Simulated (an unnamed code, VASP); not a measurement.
One calculation of Rh, two programs

```
CELL_PARAMETERS angstrom
5.36480 0.00000 0.00000
0.00000 5.36480 0.00000
0.00000 0.00000 23.69022
ATOMIC_POSITIONS crystal
Rh 0.25000 0.25000 0.33769
Rh 0.25000 0.75000 0.33769
Rh 0.75000 0.25000 0.33769
Rh 0.75000 0.75000 0.33769
Rh 0.50000 0.50000 0.41776
Rh 0.50000 0.00000 0.41776
Rh 0.00000 0.50000 0.41776
Rh 0.00000 0.00000 0.41776
Rh 0.75072 0.74917 0.49809
Rh 0.75005 0.24977 0.49792
Rh 0.25021 0.74993 0.49791
Rh 0.24984 0.25015 0.49828
Rh 0.00163 0.00159 0.57767
Rh 0.99232 0.50774 0.58142
Rh 0.50350 0.99640 0.57624
Rh 0.49845 0.49832 0.57767
```

Alike in both runs: task single point; functional PBE; dispersion D3(BJ); k mesh 4 × 4 × 1; occupations gaussian, width 0.1 eV; no spin polarisation.

|  | VASP | unnamed code |
| --- | --- | --- |
| version | VASP 6.6.1 | unnamed code |
| potentials or method | VASP PAW PBE potentials, release 64 (Rh_pv) | scalar-relativistic, plane waves, PAW |
| plane-wave cutoff (eV) | 520 | 420 |
| valence electrons in the cell | 240 | 272 |

|  | VASP | unnamed code | unnamed code less VASP |
| --- | --- | --- | --- |
| gap on the k mesh at the Fermi level (eV) | none | none | - |
| rms of the force components (eV/Å) | 0.223 | 0.222 | -0.0008 |

Atom by atom the forces differ by 0.002 eV/Å (rms over components). A gap of «none» marks a metal or a gap that the smearing closes. VASP's potentials hold 240 valence electrons a cell and the unnamed code's 272, so a difference there can come from the potentials and not from the codes.

How long it took:

|  | VASP | unnamed code |
| --- | --- | --- |
| wall time | not given | 27 s |
| run on | 1 core | 4 threads |
| processor | AMD EPYC 9R45 (Zen 5) | Arm Neoverse V2 |
| launch command | `mpirun -np 1 vasp_std > vasp.out` | `dft run input.yaml --threads 4 --pin off --max-ram 10240MiB --backend cpu --events-out ev --progress --plain --runs-dir out` |

Each time is that of a single run on a host shared with other jobs, which can slow it. A run may also have computed things that aren't shown. The unnamed code was a development build.
